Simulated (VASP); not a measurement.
# Rb2MgGaC6N6 (Fm-3m) in VASP: further runs

The runs below take Rb2MgGaC6N6 through single point, relaxation of cell and atoms, with PBE.

Everything below comes from runs of VASP 6.6.1. Logs are shortened: lines on timing, memory, paths and dates and some standing lists are left out, and cuts for length are marked.

## Step 1: The cell of the first run

It takes space group Fm-3m (No. 225, cubic). Conventional cell: a = 10.270 Å, b = 10.270 Å, c = 10.270 Å, α = 90.00°, β = 90.00°, γ = 90.00°. Rb (site symmetry -43m) has 12 N at 3.68 Å and 12 C at 3.68 Å and 4 Mg at 4.45 Å and 4 Ga at 4.45 Å within 4.8 Å. Mg (site symmetry m-3m) has 6 C at 1.98 Å within 2.6 Å. Within 2.6 Å of Ga (site symmetry m-3m) lie 6 N at 1.98 Å. Within 1.6 Å of C (site symmetry 4mm) lie 1 N at 1.17 Å. N (site symmetry 4mm) has 1 C at 1.17 Å within 1.6 Å.

## Step 2: Single point, PBE, collinear spin, ferromagnetic start

Contents of INCAR:

```
  PREC = Accurate
  ENCUT = 520
  EDIFF = 1E-6
  ISMEAR = 0
  SIGMA = 0.1
  LREAL = Auto
  LASPH = True
  NELM = 150
  ALGO = Normal
  ISIF = 2
  LWAVE = False
  LCHARG = False
  ISPIN = 2
  MAGMOM = 0 0 0 0 1 1 1 1 1 1 1 1 1 1 1 1
  LORBIT = 11
  GGA = PE
  NBANDS = 62
```

Contents of KPOINTS:

```
regular mesh
0
Gamma
  4 4 4
```

Contents of POSCAR:

```
Rb2MgGaC6N6
1.0
    0.0000000000      5.1350000000      5.1350000000
    5.1350000000      0.0000000000      5.1350000000
    5.1350000000      5.1350000000      0.0000000000
Rb Mg Ga C N
2 1 1 6 6
Direct
    0.2500000000      0.2500000000      0.2500000000
    0.7500000000      0.7500000000      0.7500000000
    0.0000000000      0.0000000000      0.0000000000
    0.5000000000      0.5000000000      0.5000000000
    0.8072054500      0.1927945500      0.1927945500
    0.1927945500      0.8072054500      0.1927945500
    0.1927945500      0.1927945500      0.8072054500
    0.1927945500      0.8072054500      0.8072054500
    0.8072054500      0.1927945500      0.8072054500
    0.8072054500      0.8072054500      0.1927945500
    0.6932814000      0.3067186000      0.3067186000
    0.3067186000      0.6932814000      0.3067186000
    0.3067186000      0.3067186000      0.6932814000
    0.3067186000      0.6932814000      0.6932814000
    0.6932814000      0.3067186000      0.6932814000
    0.6932814000      0.6932814000      0.3067186000
```

Potentials or basis: VASP PAW PBE potentials, release 64 (Rb_sv, Mg, Ga_d, C, N).

Command:

```
cat potpaw_PBE.64/Rb_sv/POTCAR potpaw_PBE.64/Mg/POTCAR potpaw_PBE.64/Ga_d/POTCAR potpaw_PBE.64/C/POTCAR potpaw_PBE.64/N/POTCAR > POTCAR
mpirun -np 1 vasp_std > vasp.out
```

OUTCAR:

```text
PREC = Accurate
   ENCUT = 520
   EDIFF = 1E-6
   ISMEAR = 0
   LREAL = Auto
   LASPH = True
   NELM = 150
   ISIF = 2
   ISPIN = 2
   LORBIT = 11
   GGA = PE

 ion  position               nearest neighbor table
   1  0.250  0.250  0.250-  13 3.68  12 3.68  11 3.68  14 3.68  14 3.68  16 3.68  15 3.68  15 3.68
                            16 3.68  11 3.68  12 3.68  13 3.68   7 3.68   5 3.68   6 3.68   7 3.68
   2  0.750  0.750  0.750-  14 3.68  15 3.68  16 3.68  13 3.68  13 3.68  12 3.68  11 3.68  12 3.68
                            11 3.68  14 3.68  15 3.68  16 3.68   8 3.68   9 3.68  10 3.68  10 3.68
   3  0.000  0.000  0.000-   5 1.98   6 1.98   7 1.98   8 1.98   9 1.98  10 1.98   2 4.45   2 4.45
                             1 4.45   2 4.45   2 4.45   1 4.45   1 4.45   1 4.45
   4  0.500  0.500  0.500-  11 1.98  12 1.98  13 1.98  14 1.98  15 1.98  16 1.98
   5  0.807  0.193  0.193-  11 1.17   3 1.98   1 3.68   1 3.68   2 3.68   2 3.68
   6  0.193  0.807  0.193-  12 1.17   3 1.98   1 3.68   1 3.68   2 3.68   2 3.68
   7  0.193  0.193  0.807-  13 1.17   3 1.98   1 3.68   2 3.68   2 3.68   1 3.68
   8  0.193  0.807  0.807-  14 1.17   3 1.98   2 3.68   2 3.68   1 3.68   1 3.68
   9  0.807  0.193  0.807-  15 1.17   3 1.98   2 3.68   2 3.68   1 3.68   1 3.68
  10  0.807  0.807  0.193-  16 1.17   3 1.98   2 3.68   2 3.68   1 3.68   1 3.68
  11  0.693  0.307  0.307-   5 1.17   4 1.98   1 3.68   2 3.68   2 3.68   1 3.68
  12  0.307  0.693  0.307-   6 1.17   4 1.98   1 3.68   2 3.68   2 3.68   1 3.68
  13  0.307  0.307  0.693-   7 1.17   4 1.98   1 3.68   2 3.68   2 3.68   1 3.68
  14  0.307  0.693  0.693-   8 1.17   4 1.98   2 3.68   1 3.68   1 3.68   2 3.68
  15  0.693  0.307  0.693-   9 1.17   4 1.98   2 3.68   1 3.68   1 3.68   2 3.68
  16  0.693  0.693  0.307-  10 1.17   4 1.98   2 3.68   1 3.68   1 3.68   2 3.68

  LATTYP: Found a face centered cubic cell.
 ALAT       =    10.2700000000

  Lattice vectors:

 A1 = (   0.0000000000,   5.1350000000,   5.1350000000)
 A2 = (   5.1350000000,   0.0000000000,   5.1350000000)
 A3 = (   5.1350000000,   5.1350000000,   0.0000000000)

Analysis of symmetry for initial positions (statically):
=====================================================================
 Subroutine PRICEL returns:
 Original cell was already a primitive cell.

 Routine SETGRP: Setting up the symmetry group for a
 face centered cubic supercell.

 Subroutine GETGRP returns: Found 48 space group operations
 (whereof 48 operations were pure point group operations)
 out of a pool of 48 trial point group operations.

The static configuration has the point symmetry O_h .

Analysis of symmetry for dynamics (positions and initial velocities):
=====================================================================
 Subroutine PRICEL returns:
 Original cell was already a primitive cell.

 Routine SETGRP: Setting up the symmetry group for a
 face centered cubic supercell.

 Subroutine GETGRP returns: Found 48 space group operations
 (whereof 48 operations were pure point group operations)
 out of a pool of 48 trial point group operations.

The dynamic configuration has the point symmetry O_h .

Analysis of structural, dynamic, and magnetic symmetry:
=====================================================================
 Subroutine PRICEL returns:
 Original cell was already a primitive cell.

 Routine SETGRP: Setting up the symmetry group for a
 face centered cubic supercell.

 Subroutine GETGRP returns: Found 48 space group operations
 (whereof 48 operations were pure point group operations)
 out of a pool of 48 trial point group operations.

The overall configuration has the point symmetry O_h .

 Subroutine INISYM returns: Found 48 space group operations
 (whereof 48 operations are pure point group operations),
 and found     1 'primitive' translations

----------------------------------------------------------------------------------------

                                     Primitive cell

  volume of cell :     270.8017

  direct lattice vectors                    reciprocal lattice vectors
     0.000000000  5.135000000  5.135000000    -0.097370983  0.097370983  0.097370983
     5.135000000  0.000000000  5.135000000     0.097370983 -0.097370983  0.097370983
     5.135000000  5.135000000  0.000000000     0.097370983  0.097370983 -0.097370983

  length of vectors
     7.261986643  7.261986643  7.261986643     0.168651491  0.168651491  0.168651491

  position of ions in fractional coordinates (direct lattice)
     0.250000000  0.250000000  0.250000000
     0.750000000  0.750000000  0.750000000
     0.000000000  0.000000000  0.000000000
     0.500000000  0.500000000  0.500000000
     0.807205450  0.192794550  0.192794550
     0.192794550  0.807205450  0.192794550
[... 8 lines left out ...]
     0.693281400  0.306718600  0.693281400
     0.693281400  0.693281400  0.306718600

  ion indices of the primitive-cell ions
   primitive index   ion index
                 1           1
                 2           2
                 3           3
                 4           4
                 5           5
                 6           6
[... 8 lines left out ...]
                15          15
                16          16

[... 30 lines left out ...]
  0.500000  0.000000  0.000000      4.000000
  0.250000  0.250000  0.000000      6.000000
  0.500000  0.250000  0.000000     24.000000
 -0.250000  0.250000  0.000000     12.000000
  0.500000  0.500000  0.000000      3.000000
 -0.250000  0.500000  0.250000      6.000000
   k-points           NKPTS =      8   k-points in BZ     NKDIM =      8   number of bands    NBANDS=     62
   number of dos      NEDOS =    301   number of ions     NIONS =     16
   total plane-waves  NPLWV = 157464
   dimension x,y,z NGX =    54 NGY =   54 NGZ =   54
   dimension x,y,z NGXF=   108 NGYF=  108 NGZF=  108
   ions per type =               2   1   1   6   6
   NGX,Y,Z   is equivalent  to a cutoff of  12.36, 12.36, 12.36 a.u.
   NGXF,Y,Z  is equivalent  to a cutoff of  24.72, 24.72, 24.72 a.u.
 SYSTEM =  unknown system
   PREC   = accura    normal or accurate (medium, high low for compatibility)
   ISTART =      0    job   : 0-new  1-cont  2-samecut
   ICHARG =      2    charge: 1-file 2-atom 10-const
   ISPIN  =      2    spin polarized calculation?
   LNONCOLLINEAR =      F non collinear calculations
   LSORBIT =      F    spin-orbit coupling
   LASPH  =      T    aspherical Exc in radial PAW
   ENCUT  =  520.0 eV  38.22 Ry    6.18 a.u.  13.50 13.50 13.50*2*pi/ulx,y,z
   NELM   =    150;   NELMIN=  2; NELMDL= -5     # of ELM steps
   EDIFF  = 0.1E-05   stopping-criterion for ELM
   LREAL  =      T    real-space projection
   EDIFFG = 0.1E-04   stopping-criterion for IOM
   NSW    =      0    number of steps for IOM
   IBRION =     -1    ionic relax: 0-MD 1-quasi-New 2-CG
   NFREE  =      0    steps in history (QN), initial steepest desc. (CG)
   ISIF   =      2    stress and relaxation
   ISYM   =      2    0-nonsym 1-usesym 2-fastsym
   POTIM  = 0.5000    time-step for ionic-motion
   TEBEG  =    0.0;   TEEND  =   0.0 temperature during run
   PSTRESS=    0.0 pullay stress
   NELECT =      87.0000    total number of electrons
   NUPDOWN=      -1.0000    fix difference up-down
   EMIN   =  10.00;   EMAX   =-10.00  energy-range for DOS
   EFERMI =   0.00;   METHOD = LEGACY
   ISMEAR =     0;   SIGMA  =   0.10  broadening in eV -4-tet -1-fermi 0-gaus
   EFERMI_NEDOS =   21; number of points for ismear=-14 and -15
   IALGO  =     38    algorithm
   IMIX   =      4    mixing-type and parameters
     AMIX     =   0.40;   BMIX     =  1.00
     AMIX_MAG =   1.60;   BMIX_MAG =  1.00
  volume/ion in A,a.u.               =      16.93       114.22
  Fermi-wavevector in a.u.,A,eV,Ry     =   1.121237  2.118831 17.104873  1.257173
  Thomas-Fermi vector in A             =   2.257889
   LORBIT       =     11    0 simple, 1 ext, 2 COOP (PROOUT), +10 PAW based schemes
   GGA     = PE    functional components
   LHFCALC =     F    Hartree Fock is set to
   AEXX    =    0.0000 exact exchange contribution
   IVDW    =     0    specifies the selected vdW correction
   LEPSILON=     F    determine dielectric tensor
   LRPA    =     F    only Hartree local field effects (RPA)
 spin polarized calculation
 Gauss-broadening in eV      SIGMA  =   0.10
  energy-cutoff  :      520.00
  volume of cell :      270.80
 maximum number of plane-waves:      7391
 NGX is ok and might be reduce to    54

 number of electron      86.9999978 magnetization      -0.0017577

 number of electron      86.9999978 magnetization       0.0001098

 Free energy of the ion-electron system (eV)
  ---------------------------------------------------
  ext. energy  EPLUGINS =         0.00000000
  ---------------------------------------------------
  free energy    TOTEN  =      -108.11624171 eV

  energy without entropy =     -108.07842172  energy(sigma->0) =     -108.09733171

 E-fermi :   3.5823     XC(G=0):  -8.3296

 val. band max:        3.5219404277   @ k =   0.2500   0.0000   0.0000
 cond. band min:       3.6102973613   @ k =   0.5000   0.2500   0.0000
 fundamental gap:      0.0883569336
 Fermi energy:         3.5823276781

 spin component 1

 k-point     1 :       0.0000    0.0000    0.0000
  band No.  band energies     occupation
      1     -25.8247      1.00000
      2     -25.8213      1.00000
      3     -17.1592      1.00000
      4     -16.7777      1.00000
      5     -16.7777      1.00000
      6     -16.7777      1.00000
[... 453 lines left out ...]
     54       6.3197      0.00000
     55       6.3197      0.00000
 Fermi energy:         3.5823276781

 spin component 2

 k-point     1 :       0.0000    0.0000    0.0000
  band No.  band energies     occupation
      1     -25.8247      1.00000
      2     -25.8213      1.00000
      3     -17.1592      1.00000
      4     -16.7777      1.00000
      5     -16.7777      1.00000
      6     -16.7777      1.00000
[... 453 lines left out ...]
     54       6.3197      0.00000
     55       6.3197      0.00000
 [bands above 55 left out]

------------------------ aborting loop because EDIFF is reached ----------------------------------------

  FORCE on cell =-STRESS in cart. coord.  units (eV):
  Direction    XX          YY          ZZ          XY          YZ          ZX
  --------------------------------------------------------------------------------------
  -------------------------------------------------------------------------------------
  Total       18.0115765     18.0115765     18.0115765     -0.0000000      0.0000000     -0.0000000
  in kB      106.5641121    106.5641121    106.5641121     -0.0000000      0.0000000     -0.0000000
  external PRESSURE =     106.5641121 kB  Pullay stress =       0.0000000 kB

 VOLUME and BASIS-vectors are now :
 -----------------------------------------------------------------------------
  energy-cutoff  :      520.00
  volume of cell :      270.80
      direct lattice vectors                 reciprocal lattice vectors
     0.000000000  5.135000000  5.135000000    -0.097370983  0.097370983  0.097370983
     5.135000000  0.000000000  5.135000000     0.097370983 -0.097370983  0.097370983
     5.135000000  5.135000000  0.000000000     0.097370983  0.097370983 -0.097370983

 POSITION                                       TOTAL-FORCE (eV/Angst)
 -----------------------------------------------------------------------------------
      2.56750      2.56750      2.56750         0.000000      0.000000     -0.000000
      7.70250      7.70250      7.70250         0.000000     -0.000000     -0.000000
      0.00000      0.00000      0.00000         0.000000      0.000000     -0.000000
      5.13500      5.13500      5.13500         0.000000      0.000000     -0.000000
      1.98000      5.13500      5.13500         0.872968      0.000000      0.000000
      5.13500      1.98000      5.13500         0.000000      0.872968      0.000000
[... 8 lines left out ...]
      5.13500      7.12000      5.13500         0.000000     -1.240713      0.000000
      5.13500      5.13500      7.12000         0.000000      0.000000     -1.240713
 -----------------------------------------------------------------------------------
    total drift:                               -0.000000     -0.000000     -0.000000

  FREE ENERGIE OF THE ION-ELECTRON SYSTEM (eV)
  ---------------------------------------------------
  free  energy   TOTEN  =      -108.1162417067 eV

  energy  without entropy=     -108.0784217193  energy(sigma->0) =     -108.09733171

 total charge

# of ion       s       p       d       tot
------------------------------------------
    1        1.932   5.354   0.009   7.295
    2        1.932   5.354   0.009   7.295
    3        0.201   0.321   0.154   0.676
    4        0.623   0.811  10.307  11.741
    5        0.995   1.618   0.000   2.613
    6        0.995   1.618   0.000   2.613
[... 8 lines left out ...]
   15        1.306   2.638   0.000   3.943
   16        1.306   2.638   0.000   3.943
--------------------------------------------------
tot         18.489  37.374  10.480  66.343

 magnetization (x)

# of ion       s       p       d       tot
------------------------------------------
    1       -0.000  -0.000   0.000  -0.000
    2       -0.000  -0.000   0.000  -0.000
    3        0.000   0.000   0.000   0.000
    4       -0.000  -0.000  -0.000  -0.000
    5       -0.000   0.000   0.000  -0.000
    6       -0.000   0.000   0.000  -0.000
[... 8 lines left out ...]
   15        0.000   0.000   0.000   0.000
   16        0.000   0.000   0.000   0.000
--------------------------------------------------
tot         -0.000   0.000  -0.000   0.000
```

It took 10 min on 1 thread of Intel Xeon Platinum 8488C (Sapphire Rapids), shared host; peak memory 0.61 GiB.

Results:

* Free energy: -108.1162 eV
* Pressure: 10.7 GPa
* Largest force: 1.241 eV/Å
* Net moment: 0.00 μB per cell
* Valence electrons inside the program's atomic spheres: Rb 7.29; Mg 0.68; Ga 11.74; C 2.61; N 3.94

Forces in eV/Å, atoms in the order of the input:
```
Rb   0.000  0.000  0.000
Rb   0.000  0.000  0.000
Mg   0.000  0.000  0.000
Ga   0.000  0.000  0.000
C    0.873  0.000  0.000
C    0.000  0.873  0.000
C    0.000  0.000  0.873
C   -0.873  0.000  0.000
C    0.000 -0.873  0.000
C    0.000  0.000 -0.873
N    1.241  0.000  0.000
N    0.000  1.241  0.000
N    0.000  0.000  1.241
N   -1.241  0.000  0.000
N    0.000 -1.241  0.000
N    0.000  0.000 -1.241
```

Caveat: the cell stands under pressure; forces of over 1 eV/Å act on the atoms, so gaps and moduli don't describe the material at rest.

[end of part 1 of 2]
